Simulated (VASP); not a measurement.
# Li (P6_3/mmc) in VASP: a series of runs

The runs below take Li through single point, with PBE.

Everything below comes from runs of VASP 6.6.1. Logs are shortened: lines on timing, memory, paths and dates and some standing lists are left out, and cuts for length are marked.

## (1) The cell of the first run

Symmetry: P6_3/mmc, No. 194, hexagonal system. The conventional cell has a = 3.048 Å, b = 3.048 Å, c = 4.990 Å, α = 90.00°, β = 90.00°, γ = 120.00°. Li (site symmetry -6m2) has 12 Li at 3.05 Å within 4.0 Å.

This isn't the form of Li at room conditions, which is bcc.

## (2) Single point, PBE (20.07 Å³/atom)

File INCAR:

```
PREC = Accurate
ENCUT = 520
EDIFF = 1E-6
ISMEAR = -1
SIGMA = 0.03
LREAL = F
LASPH = T
NELM = 60
ALGO = Normal
ISIF = 2
LWAVE = F
LCHARG = F
GGA = PE
NBANDS = 10
```

File KPOINTS:

```
regular mesh
0
Gamma
  15 15 8
```

File POSCAR:

```
Li
1.0
    3.0480347320      0.0000000000      0.0000000000
   -1.5240173660      2.6396755095      0.0000000000
    0.0000000000      0.0000000000      4.9899164750
Li
2
Direct
    0.3333333333      0.6666666667      0.2500000000
    0.6666666667      0.3333333333      0.7500000000
```

Potentials or basis: VASP PAW PBE potentials, release 64 (Li_sv).

Launch:

```sh
$ cat potpaw_PBE.64/Li_sv/POTCAR > POTCAR
$ mpirun -np 1 vasp_std > vasp.out
```

OUTCAR:

```text
PREC = Accurate
   ENCUT = 520
   EDIFF = 1E-6
   ISMEAR = -1
   LREAL = F
   LASPH = T
   NELM = 60
   ISIF = 2
   GGA = PE

 ion  position               nearest neighbor table
   1  0.333  0.667  0.250-
   2  0.667  0.333  0.750-

  LATTYP: Found a hexagonal cell.
 ALAT       =     3.0480347320
 C/A-ratio  =     1.6370930497

  Lattice vectors:

 A1 = (   3.0480347320,   0.0000000000,   0.0000000000)
 A2 = (  -1.5240173660,   2.6396755095,   0.0000000000)
 A3 = (   0.0000000000,   0.0000000000,   4.9899164750)

Analysis of symmetry for initial positions (statically):
=====================================================================
 Subroutine PRICEL returns:
 Original cell was already a primitive cell.

 Routine SETGRP: Setting up the symmetry group for a
 hexagonal supercell.

 Subroutine GETGRP returns: Found 24 space group operations
 (whereof 12 operations were pure point group operations)
 out of a pool of 24 trial point group operations.

The static configuration has the point symmetry D_3d.
 The point group associated with its full space group is D_6h.

Analysis of symmetry for dynamics (positions and initial velocities):
=====================================================================
 Subroutine PRICEL returns:
 Original cell was already a primitive cell.

 Routine SETGRP: Setting up the symmetry group for a
 hexagonal supercell.

 Subroutine GETGRP returns: Found 24 space group operations
 (whereof 12 operations were pure point group operations)
 out of a pool of 24 trial point group operations.

The dynamic configuration has the point symmetry D_3d.
 The point group associated with its full space group is D_6h.

 Subroutine INISYM returns: Found 24 space group operations
 (whereof 12 operations are pure point group operations),
 and found     1 'primitive' translations

----------------------------------------------------------------------------------------

                                     Primitive cell

  volume of cell :      40.1480

  direct lattice vectors                    reciprocal lattice vectors
     3.048034732  0.000000000  0.000000000     0.328080251  0.189417221  0.000000000
    -1.524017366  2.639675509  0.000000000     0.000000000  0.378834442  0.000000000
     0.000000000  0.000000000  4.989916475     0.000000000  0.000000000  0.200404156

  length of vectors
     3.048034732  3.048034732  4.989916475     0.378834442  0.378834442  0.200404156

  position of ions in fractional coordinates (direct lattice)
     0.333333333  0.666666667  0.250000000
[... 85 lines left out ...]
   ISYM   =      2    0-nonsym 1-usesym 2-fastsym
   POTIM  = 0.5000    time-step for ionic-motion
   TEBEG  =    0.0;   TEEND  =   0.0 temperature during run
   PSTRESS=    0.0 pullay stress
   NELECT =       6.0000    total number of electrons
   NUPDOWN=      -1.0000    fix difference up-down
   EMIN   =  10.00;   EMAX   =-10.00  energy-range for DOS
   EFERMI =   0.00;   METHOD = LEGACY
   ISMEAR =    -1;   SIGMA  =   0.03  broadening in eV -4-tet -1-fermi 0-gaus
   EFERMI_NEDOS =   21; number of points for ismear=-14 and -15
   IALGO  =     38    algorithm
   IMIX   =      4    mixing-type and parameters
     AMIX     =   0.40;   BMIX     =  1.00
     AMIX_MAG =   1.60;   BMIX_MAG =  1.00
  volume/ion in A,a.u.               =      20.07       135.47
  Fermi-wavevector in a.u.,A,eV,Ry     =   0.868768  1.641734 10.269113  0.754758
  Thomas-Fermi vector in A             =   1.987494
   LORBIT       =      0    0 simple, 1 ext, 2 COOP (PROOUT), +10 PAW based schemes
   GGA     = PE    functional components
   LHFCALC =     F    Hartree Fock is set to
   AEXX    =    0.0000 exact exchange contribution
   IVDW    =     0    specifies the selected vdW correction
   LEPSILON=     F    determine dielectric tensor
   LRPA    =     F    only Hartree local field effects (RPA)
 non-spin polarized calculation
  energy-cutoff  :      520.00
  volume of cell :       40.15
 maximum number of plane-waves:      1105
 NGX is ok and might be reduce to    24

 number of electron       6.0000003 magnetization

 Free energy of the ion-electron system (eV)
  ---------------------------------------------------
  ext. energy  EPLUGINS =         0.00000000
  ---------------------------------------------------
  free energy    TOTEN  =        -3.81223499 eV

  energy without entropy =       -3.80896741  energy(sigma->0) =       -3.81060120

 E-fermi :   0.6509     XC(G=0):  -7.0679

 val. band max:        0.6378182589   @ k =   0.4000   0.0667   0.3750
 cond. band min:       0.6610792497   @ k =   0.4000  -0.0000   0.5000
 fundamental gap:      0.0232609908
 Fermi energy:         0.6509424174

 k-point     1 :       0.0000    0.0000    0.0000
  band No.  band energies     occupation
      1     -45.8599      2.00000
      2     -45.8414      2.00000
      3      -2.9210      2.00000
      4       0.6179      1.50050
      5       3.5875      0.00000
      6      13.2195      0.00000
      7      13.2196      0.00000
      8      14.6223      0.00000
      9      14.6223      0.00000
     10      15.1803      0.00000
[... 287 lines left out ...]
 k-point    24 :       0.4000    0.2000    0.0000
  band No.  band energies     occupation
      1     -45.8390      2.00000
      2     -45.8353      2.00000
      3       1.1644      0.00000
      4       2.1714      0.00000
      5       4.9893      0.00000
      6       5.9870      0.00000
      7       6.9467      0.00000
      8       7.0468      0.00000
      9      10.8300      0.00000
     10      11.1183      0.00000

 [... further k-points ...]

------------------------ aborting loop because EDIFF is reached ----------------------------------------

  FORCE on cell =-STRESS in cart. coord.  units (eV):
  Direction    XX          YY          ZZ          XY          YZ          ZX
  --------------------------------------------------------------------------------------
  -------------------------------------------------------------------------------------
  Total        0.0051918      0.0051918      0.0167295     -0.0000000      0.0000000      0.0000000
  in kB        0.2071896      0.2071896      0.6676207     -0.0000000      0.0000000      0.0000000
  external PRESSURE =       0.3606666 kB  Pullay stress =       0.0000000 kB

 VOLUME and BASIS-vectors are now :
 -----------------------------------------------------------------------------
  energy-cutoff  :      520.00
  volume of cell :       40.15
      direct lattice vectors                 reciprocal lattice vectors
     3.048034732  0.000000000  0.000000000     0.328080251  0.189417221  0.000000000
    -1.524017366  2.639675509  0.000000000     0.000000000  0.378834442  0.000000000
     0.000000000  0.000000000  4.989916475     0.000000000  0.000000000  0.200404156

 POSITION                                       TOTAL-FORCE (eV/Angst)
 -----------------------------------------------------------------------------------
     -0.00000      1.75978      1.24748         0.000000      0.000000     -0.000000
      1.52402      0.87989      3.74244        -0.000000     -0.000000      0.000000
 -----------------------------------------------------------------------------------
    total drift:                               -0.000000      0.000000      0.000000

  FREE ENERGIE OF THE ION-ELECTRON SYSTEM (eV)
  ---------------------------------------------------
  free  energy   TOTEN  =        -3.8122349851 eV

  energy  without entropy=       -3.8089674143  energy(sigma->0) =       -3.81060120
```

OSZICAR:

```text
N       E                     dE             d eps       ncg     rms          rms(c)
DAV:   1     0.179039767072E+02    0.17904E+02   -0.32089E+03  2700   0.568E+02
DAV:   2    -0.105967303308E+01   -0.18964E+02   -0.18528E+02  3464   0.110E+02
DAV:   3    -0.376779161607E+01   -0.27081E+01   -0.26894E+01  4550   0.323E+01
DAV:   4    -0.381515267706E+01   -0.47361E-01   -0.47319E-01  3462   0.453E+00
DAV:   5    -0.381557917185E+01   -0.42649E-03   -0.42647E-03  3644   0.432E-01    0.301E-01
DAV:   6    -0.381328234494E+01    0.22968E-02   -0.65367E-04  4678   0.113E-01    0.172E-01
DAV:   7    -0.381224481335E+01    0.10375E-02   -0.13534E-03  4984   0.165E-01    0.391E-02
DAV:   8    -0.381224543925E+01   -0.62590E-06   -0.19690E-05  3068   0.391E-02    0.201E-03
DAV:   9    -0.381223814883E+01    0.72904E-05   -0.96756E-07  3468   0.102E-02    0.581E-04
DAV:  10    -0.381223513679E+01    0.30120E-05   -0.56203E-08  1702   0.228E-03    0.107E-04
DAV:  11    -0.381223498509E+01    0.15170E-06   -0.13291E-08  1500   0.106E-03
   1 F= -.38122350E+01 E0= -.38106012E+01  d E =-.326757E-02
```

stdout:

```text
POSCAR found type information on POSCAR Li
 POSCAR found :  1 types and       2 ions
 scaLAPACK will be used
 LDA part: xc-table for (Slater+PW92), standard interpolation
 POSCAR, INCAR and KPOINTS ok, starting setup
 FFT: planning ... GRIDC
 FFT: planning ... GRID_SOFT
 FFT: planning ... GRID
 WAVECAR not read
 entering main loop
```

Run time: 15 s. Hardware: 1 thread of Intel Xeon 6975P-C (Granite Rapids), shared host; peak memory 0.17 GiB.

Results:

```
Free energy            : -3.8122 eV
Band gap on the k mesh : zero (bands 3 and 4 overlap by 4.64 eV)
```

Levels at points of the mesh, in eV from the Fermi level:
```
           k point  band 1  band 2  band 3  band 4  band 5  band 6  band 7
(0.00, 0.00, 0.00)  -46.51  -46.49   -3.57   -0.03    2.94   12.57   12.57
(0.00, 0.00, 0.50)  -46.50  -46.50   -2.46   -2.46    7.99    7.99   13.48
```

Caveat: the cutoff is under 1.25 times the usual one of these potentials, so pressure, stress and relaxed cells hold a basis-set (Pulay) error.

## (3) Single point, PBE (20.92 Å³/atom)

This run uses another cell than the first one, of 20.92 Å³/atom.

File INCAR:

```
PREC = Accurate ; ENCUT = 520
EDIFF = 1E-7 ; ISMEAR = -1
SIGMA = 0.03 ; LREAL = False
LASPH = True ; NELM = 100
ALGO = Normal ; ISIF = 2
LWAVE = False ; LCHARG = False
GGA = PE ; NBANDS = 10
```

File KPOINTS:

```
Automatic mesh
0
Gamma
  15 15 8
```

File POSCAR:

```
Li
1.0
    3.0901223134      0.0000000000      0.0000000000
   -1.5450611567      2.6761244242      0.0000000000
    0.0000000000      0.0000000000      5.0588177620
Li
2
Direct
    0.3333333333      0.6666666667      0.2500000000
    0.6666666667      0.3333333333      0.7500000000
```

Potentials or basis: VASP PAW PBE potentials, release 64 (Li_sv).

Launch:

```sh
$ cat potpaw_PBE.64/Li_sv/POTCAR > POTCAR
$ mpirun -np 1 vasp_std > vasp.out
```

Wall time 16 s (1 thread of Intel Xeon 6975P-C (Granite Rapids), shared host); peak memory 0.17 GiB.

The run converged. Its results:

| Property | Result |
| --- | --- |
| Free energy | -3.8109 eV |
| Band gap on the k mesh | zero (bands 3 and 4 overlap by 4.55 eV) |

Levels at points of the mesh, in eV from the Fermi level:
```tsv
k point	band 1	band 2	band 3	band 4	band 5	band 6	band 7
(0.00, 0.00, 0.00)	-46.58	-46.57	-3.52	-0.02	2.80	12.21	12.21
(0.00, 0.00, 0.50)	-46.58	-46.58	-2.42	-2.42	7.76	7.76	13.10
```

Caveat: the cutoff is under 1.25 times the usual one of these potentials, so pressure, stress and relaxed cells hold a basis-set (Pulay) error.

## (4) Single point, PBE (22.62 Å³/atom)

This run uses another cell than the first one, of 22.62 Å³/atom.

File INCAR:

```
SYSTEM = Li
  ALGO = Normal
  EDIFF = 1E-6
  ENCUT = 520
  GGA = PE
  ISIF = 2
  ISMEAR = -1
  LASPH = .True.
  LCHARG = .True.
  LELF = .True.
  LREAL = .False.
  LVHAR = .True.
  LWAVE = .False.
  NBANDS = 10
  NELM = 100
  PREC = Accurate
  SIGMA = 0.03
```

File KPOINTS:

```
k-points
0
Gamma
  15 15 8
  0 0 0
```

File POSCAR:

```
Li
1.0
    3.1720176844      0.0000000000      0.0000000000
   -1.5860088422      2.7470478959      0.0000000000
    0.0000000000      0.0000000000      5.1928881046
Li
2
Direct
    0.3333333333      0.6666666667      0.2500000000
    0.6666666667      0.3333333333      0.7500000000
```

Launch:

```sh
$ cat potpaw_PBE.64/Li_sv/POTCAR > POTCAR
$ mpirun -np 1 vasp_std > vasp.out
```

Run time: 15 s. Hardware: 1 thread of Intel Xeon 6975P-C (Granite Rapids), shared host; peak memory 0.17 GiB.

Results (log left out):

```
Free energy            : -3.7927 eV
Band gap on the k mesh : zero (bands 3 and 4 overlap by 4.39 eV)
```

Levels at points of the mesh, in eV from the Fermi level:
| k point | band 1 | band 2 | band 3 | band 4 | band 5 | band 6 | band 7 |
| --- | --- | --- | --- | --- | --- | --- | --- |
| (0.00, 0.00, 0.00) | -46.73 | -46.71 | -3.42 | 0.01 | 2.56 | 11.55 | 11.55 |
| (0.00, 0.00, 0.50) | -46.72 | -46.72 | -2.35 | -2.35 | 7.34 | 7.34 | 12.39 |

Caveat: the cutoff is under 1.25 times the usual one of these potentials, so pressure, stress and relaxed cells hold a basis-set (Pulay) error.

## (5) The runs side by side

| cell | gap on the mesh (eV) |
| --- | --- |
| a = 3.048, b = 3.048, c = 4.990 Å, angles 90.0, 90.0, 120.0°, 2 atoms | none |
| a = 3.090, b = 3.090, c = 5.059 Å, angles 90.0, 90.0, 120.0°, 2 atoms | none |
| a = 3.172, b = 3.172, c = 5.193 Å, angles 90.0, 90.0, 120.0°, 2 atoms | none |

Alike in all rows: task single point; level PBE; potentials or basis VASP PAW PBE potentials, release 64 (Li_sv); no spin polarisation; k mesh 15 × 15 × 8; cutoff (eV) 520; smearing fermi-dirac 0.03 eV.

Caveats: the cutoff is under 1.25 times the usual one of these potentials, so pressure, stress and relaxed cells hold a basis-set (Pulay) error.

Total energies depend on the potentials used, so only differences within one code and one set of settings carry meaning.

The gap in the log of VASP goes by the Fermi energy; the results here count the filled bands.